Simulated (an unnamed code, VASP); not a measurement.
# Two plane-wave programs on KCl

```
K Cl
1.0
     5.34367    0.00000    0.00000
    -2.67184    4.62776    0.00000
     0.00000    0.00000    6.23905
K Cl
2 2
Direct
  0.33333 0.66667 0.25000
  0.66667 0.33333 0.75000
  0.66667 0.33333 0.25000
  0.33333 0.66667 0.75000
```

Alike in both runs: task single point; functional r2SCAN; k mesh 6 × 6 × 4; no spin polarisation.

```csv
,VASP,unnamed code
version,VASP 6.6.1,unnamed code
potentials or method,"VASP PAW PBE potentials, release 64 (K_sv, Cl)","plane waves, PAW"
plane-wave cutoff (eV),520,500
occupations,"gaussian, width 0.01 eV",fixed
valence electrons in the cell,32,32
```

```tsv
	VASP	unnamed code	unnamed code less VASP
gap on the k mesh at the Fermi level (eV)	5.35	5.35	-0.002
pressure (GPa)	0.0	0.0	+0.02
```

VASP's potentials were made for PBE, not for r2SCAN.
